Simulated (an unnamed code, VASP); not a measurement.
**CoSn3: VASP beside the unnamed code**

The input INCAR:

```
  PREC = Accurate
  ENCUT = 520
  EDIFF = 1E-6
  ISMEAR = 0
  SIGMA = 0.1
  LREAL = F
  LASPH = T
  NELM = 100
  ALGO = Fast
  ISIF = 2
  LWAVE = F
  LCHARG = F
  GGA = PE
  NBANDS = 34
```

Contents of KPOINTS:

```
regular mesh
0
Gamma
  10 10 10
```

File POSCAR:

```
CoSn3
1.0
    4.4922809632      0.0000000000      0.0000000000
    0.0000000000      4.4922809632      0.0000000000
    0.0000000000      0.0000000000      4.4922809632
Sn Co
3 1
Direct
    0.0000000000      0.5000000000      0.5000000000
    0.5000000000      0.0000000000      0.5000000000
    0.5000000000      0.5000000000      0.0000000000
    0.0000000000      0.0000000000      0.0000000000
```

Input for the unnamed code:

```yaml
crystal:
  lattice:
    - [4.4922809632, 0.0, 0.0]
    - [0.0, 4.4922809632, 0.0]
    - [0.0, 0.0, 4.4922809632]
  atoms:
    - { symbol: Sn, position: [0.0, 0.5, 0.5] }
    - { symbol: Sn, position: [0.5, 0.0, 0.5] }
    - { symbol: Sn, position: [0.5, 0.5, 0.0] }
    - { symbol: Co, position: [0.0, 0.0, 0.0] }
basis:
  ecutwfc: 420
kpoints:
  mp_grid: { grid: [10, 10, 10] }
hamiltonian:
  xc: pbe
scf:
  occupations: { method: gaussian, width: 0.1 }
  lower_state_search: "off"
output:
  forces: true
  stress: true
  eigenvalues: true
```

Alike in both runs: task single point; functional PBE; k mesh 10 × 10 × 10; occupations gaussian, width 0.1 eV; no spin polarisation.

```csv
,VASP,unnamed code
version,VASP 6.6.1,unnamed code
potentials or method,"VASP PAW PBE potentials, release 64 (Sn_d, Co), cutoff 520 eV","scalar-relativistic, plane waves, PAW"
valence electrons in the cell,51,59
```

The unnamed code gave:

- gap on the k mesh at the Fermi level (eV): none
- pressure (GPa): -1.7

Task: Estimate VASP's values.

Result: gap on the k mesh at the Fermi level (eV): none; pressure (GPa): -1.6.

A gap of «none» marks a metal or a gap that the smearing closes. The functional is the same, so the differences come from potentials, cutoffs and numerics. VASP's potentials hold 51 valence electrons a cell and the unnamed code's 59, so a difference there can come from the potentials and not from the codes.

Time and hardware:

- unnamed code: 7.8 s of wall time on 1 thread of an Intel Xeon Platinum 8375C (Ice Lake), started by `dft run input.yaml --threads 1 --pin off --max-ram 2560MiB --backend cpu --events-out ev --progress --plain --runs-dir out`.

Each run was timed once on a shared host, so it is rough. A run may also have computed things that aren't shown. The unnamed code was a development build. These times show the scale of the cost.
